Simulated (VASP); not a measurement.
Crystal: TiO2.

```xyz
12
Lattice="4.5890 0.0000 0.0000 0.0000 4.8490 0.0000 -0.7082 0.0000 4.6828" Properties=species:S:1:pos:R:3 pbc="T T T"
Ti    1.2636    0.2182    1.0208
Ti    2.9713    2.6427    1.3205
Ti    2.6172    4.6308    3.6619
Ti    0.9095    2.2063    3.3622
O     0.0573    1.6826    1.3205
O     4.1776    4.1071    1.0208
O     3.8235    3.1664    3.3622
O    -0.2968    0.7419    3.6619
O     1.6224    3.5252    2.1681
O     2.6125    1.1007    0.1733
O     2.2584    1.3238    2.5146
O     1.2683    3.7483    4.5095
```

* Program: VASP 6.6.1
* Task: relaxation of the atoms
* Functional: PBE
* Potentials or basis: VASP PAW PBE potentials, release 64 (Ti_sv, O)
* Cutoff: 520 eV
* k mesh: 5 × 5 × 5
* Occupations: fermi-dirac, width 0.02 eV
* Spin: no spin polarisation

At the start: pressure 34.7 GPa; volume 8.68 Å³/atom.

Question: How do energy, volume and symmetry change on relaxing?

Answer: Over 18 steps the energy falls by 302.8 meV/atom at a fixed cell; space group P2_1/c (No. 14, to 0.1 Å) before and after.

Step by step:
```
step  energy change (eV)  largest force (eV/Å)  pressure (GPa)
   1              0.0000                6.0040           34.66
   2             -0.4304                8.0990           45.11
   3             -2.6392                1.6317           32.62
   4             -3.3863                0.8654           31.08
   5             -3.4879                0.9984           31.23
   6             -3.5739                0.6450           31.79
   7             -3.5946                0.2630           31.38
   8             -3.6126                0.1641           30.54
   9             -3.6128                0.1706           30.46
  10             -3.6228                0.1212           29.96
  11             -3.6251                0.1172           29.59
  12             -3.6283                0.1039           29.17
  13             -3.6284                0.0816           29.22
  14             -3.6308                0.0602           29.15
  15             -3.6318                0.0847           29.05
  16             -3.6329                0.0406           28.81
  17             -3.6329                0.0381           28.82
  18             -3.6333                0.0165           28.78
```

Final structure:
```xyz
12
Lattice="4.5890 0.0000 0.0000 0.0000 4.8490 0.0000 -0.7082 0.0000 4.6828" Properties=species:S:1:pos:R:3 pbc="T T T"
Ti    1.1316    0.2251    0.9869
Ti    3.1033    2.6496    1.3545
Ti    2.7492    4.6239    3.6959
Ti    0.7775    2.1994    3.3282
O     0.1813    1.8133    1.4163
O     4.0536    4.2378    0.9251
O     3.6995    3.0357    3.2665
O    -0.1728    0.6112    3.7577
O     1.6407    3.7055    2.2957
O     2.5942    1.2810    0.0456
O     2.2401    1.1435    2.3870
O     1.2866    3.5680    4.6371
```

The PBE relaxation behind this (12 atoms in its input) took 22 min on 4 MPI ranks of AMD EPYC 7R43 (Zen 3). Command: `mpirun -np 4 vasp_std > vasp.out`. The host was shared with other jobs, which can slow a run.
